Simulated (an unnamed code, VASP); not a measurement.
## BPF2 in VASP and in the unnamed code

```
B P F
1.0
     3.27957    0.00000    0.00000
    -1.63978    2.84019    0.00000
     0.00000    0.00000   32.00000
B P F
1 1 2
Direct
  0.33333 0.66667 0.50972
  0.66667 0.33333 0.49011
  0.33333 0.66667 0.55303
  0.66667 0.33333 0.43995
```

Alike in both runs: functional PBE; dispersion D3(BJ); k mesh 9 × 9 × 1; occupations gaussian, width 0.02 eV; no spin polarisation.

The unnamed code relaxed the structure, and its values are those at the end. VASP's run is a single point on that final structure, the one shown.

|  | VASP | unnamed code |
| --- | --- | --- |
| version | VASP 6.6.1 | unnamed code |
| potentials or method | VASP PAW PBE potentials, release 64 (B, P, F), cutoff 520 eV | scalar-relativistic, plane waves, PAW |
| valence electrons in the cell | 22 | 22 |

|  | VASP | unnamed code | unnamed code less VASP |
| --- | --- | --- | --- |
| gap on the k mesh at the Fermi level (eV) | 0.91 | 0.92 | +0.012 |
| least direct gap on the mesh (eV) | 0.91 | 0.92 | +0.012 |
| rms of the force components (eV/Å) | 0.100 | 0.000 | -0.0997 |
